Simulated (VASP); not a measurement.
Crystal: HfSn2S6.

```
CELL_PARAMETERS angstrom
6.41299 0.00000 0.00000
-3.20649 5.55381 0.00000
0.00000 0.00000 6.85199
ATOMIC_POSITIONS crystal
Hf 0.00000 0.00000 0.00000
Sn 0.33333 0.66667 0.00000
Sn 0.66667 0.33333 0.00000
S 0.33256 0.00000 0.21411
S 0.00000 0.33256 0.21411
S 0.66744 0.66744 0.21411
S 0.66744 0.00000 0.78589
S 0.33256 0.33256 0.78589
S 0.00000 0.66744 0.78589
```

Base run:

| Quantity | Value |
| --- | --- |
| Program | VASP 6.6.1 |
| Functional | PBE |
| Potentials or basis | VASP PAW PBE potentials, release 64 (Hf_pv, Sn_d, S) |
| Cutoff | 500 eV |
| k mesh | 6 × 6 × 4 |
| Occupations | gaussian, width 0.02 eV |
| Spin | no spin polarisation |

Its results: band gap on the k mesh 0.98 eV; pressure -0.2 GPa; largest force 0.043 eV/Å.

The run is repeated on the same cell with these changes: functional from PBE to LDA; potentials or basis from VASP PAW PBE potentials, release 64 (Hf_pv, Sn_d, S) to VASP PAW LDA potentials, release 64 (Hf_pv, Sn_d, S). What comes out?

Band gap on the k mesh 0.79 eV; pressure -4.0 GPa; largest force 0.433 eV/Å.

Caveats: spin-orbit coupling is left out, which moves the levels of the heavy elements; this functional lacks dispersion, which binds layers or chains, so the pressure and a relaxed spacing across them are unreliable (at least some runs); the cell stands under tension (at least some runs); semilocal functionals underestimate gaps, and a narrow one can read as zero (at least some runs).

A k mesh can miss the band edges.

Wall-clock times with 9 atoms in the input: LDA single point, 4.3 min; PBE single point, 4.3 min. They ran on one MPI rank of virtual AMD Turin. Launch command: `mpirun -np 1 vasp_std > vasp.out`. Each time covers all that its run computed. The hosts were shared, so the times are rough.
